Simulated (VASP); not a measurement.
Here is a VASP 6.6.1 calculation.

INCAR

```
SYSTEM = Na2S
  ALGO = Normal
  EDIFF = 1E-6
  ENCUT = 500
  GGA = PS
  GGA_COMPAT = .FALSE.
  ISIF = 2
  ISMEAR = 0
  LASPH = .TRUE.
  LCHARG = .FALSE.
  LREAL = .FALSE.
  LWAVE = .FALSE.
  NBANDS = 17
  NELM = 120
  PREC = Accurate
  SIGMA = 0.1
```

The input KPOINTS:

```
k-points
0
G
  6 6 6
  0 0 0
```

POSCAR

```
Na2S
1.0
    0.0000000000      3.2630000000      3.2630000000
    3.2630000000      0.0000000000      3.2630000000
    3.2630000000      3.2630000000      0.0000000000
Na S
2 1
Direct
    0.2500000000      0.2500000000      0.2500000000
    0.7500000000      0.7500000000      0.7500000000
    0.0000000000      0.0000000000      0.0000000000
```

Potentials or basis: VASP PAW PBE potentials, release 64 (Na_pv, S).

Launch:

```console
$ cat potpaw_PBE.64/Na_pv/POTCAR potpaw_PBE.64/S/POTCAR > POTCAR
$ mpirun -np 1 vasp_std > vasp.out
```

Question: What does it give for the pressure?

Answer: -0.3 GPa.

Question: Predict the band gap on the k mesh.

Answer: 2.39 eV.

Caveat: the PAW data sets were made with another functional, which shifts forces and pressure a little. As with any semilocal functional, this PBEsol gap is likely too small.

Cost: the PBEsol single point behind this (3 atoms in its input) needed 22 s of wall time on one MPI rank of AMD EPYC 7R13 (Zen 3). The host was shared with other jobs, which can slow a run.
